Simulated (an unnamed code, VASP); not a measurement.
# One calculation of Sb, two programs

Contents of INCAR:

```
SYSTEM = Sb
ALGO = Normal ; EDIFF = 1E-8
ENCUT = 400 ; GGA_COMPAT = .False.
ISIF = 2 ; ISMEAR = -1
LASPH = .True. ; LCHARG = .False.
LEFG = .True. ; LREAL = .False.
LWAVE = .False. ; NBANDS = 22
NELM = 120 ; PREC = Accurate
SIGMA = 0.03
```

The input KPOINTS:

```
k-points
0
Gamma
  12 12 12
  0 0 0
```

File POSCAR:

```
Sb
1.0
    2.1927796744      1.2660019353      3.8174304072
   -2.1927796744      1.2660019353      3.8174304072
    0.0000000000     -2.5320038705      3.8174304072
Sb
2
Direct
    0.2336400000      0.2336400000      0.2336400000
    0.7663600000      0.7663600000      0.7663600000
```

Input for the unnamed code:

```yaml
crystal:
  lattice:
    - [2.1927796744, 1.2660019353, 3.8174304072]
    - [-2.1927796744, 1.2660019353, 3.8174304072]
    - [0.0, -2.5320038705, 3.8174304072]
  atoms:
    - { symbol: Sb, position: [0.23364, 0.23364, 0.23364] }
    - { symbol: Sb, position: [0.76636, 0.76636, 0.76636] }
kpoints:
  mp_grid: { grid: [12, 12, 12] }
scf:
  occupations: { method: fermi_dirac, width: 0.03 }
hamiltonian:
  xc: lda
  pseudopotentials: { kind: paw }
output:
  forces: true
  stress: true
  eigenvalues: true
  efg: { contact_densities: true }
```

Change from the starting cell: volume scaled by 1.06, PAW files.

Alike in both runs: task electric field gradients; functional LDA; k mesh 12 × 12 × 12; occupations fermi-dirac, width 0.03 eV; no spin polarisation.

|  | VASP | unnamed code |
| --- | --- | --- |
| version | VASP 6.6.1 | unnamed code |
| potentials or method | VASP PAW LDA potentials, release 64 (Sb_d_GW) | PAW with the unnamed code's default frozen-core files, scalar-relativistic |
| plane-wave cutoff (eV) | 400 | 420 |
| valence electrons in the cell | 30 | 30 |

The unnamed code gave:

```
rms of the force components (eV/Å)                   : 0.115
size of Vzz on the site where it differs most (V/Å²) : 45.9
```

Q: Which values does VASP return?

A: rms of the force components (eV/Å): 0.110; size of Vzz on the site where it differs most (V/Å²): 45.4.

LDA's correlation is that of Perdew and Zunger in VASP and of Perdew and Wang (1992) in the unnamed code. Atom by atom the forces differ by 0.005 eV/Å (rms over components).

Neither program's run includes spin-orbit coupling.

How long it took:

|  | unnamed code | VASP |
| --- | --- | --- |
| wall time | 12 s | not given |
| run on | 1 thread | 1 core |
| processor | Arm Neoverse V2 | Intel Xeon Platinum 8488C (Sapphire Rapids) |
| launch command | `dft run input.yaml --threads 1 --pin off --max-ram 3072MiB --backend cpu --events-out ev --progress --plain --runs-dir out` | `mpirun -np 1 vasp_std > vasp.out` |

Each run was timed once on a host shared with other jobs, which can slow it. A run may also have computed things that aren't shown. The unnamed code was a development build. These times show the scale of the cost.
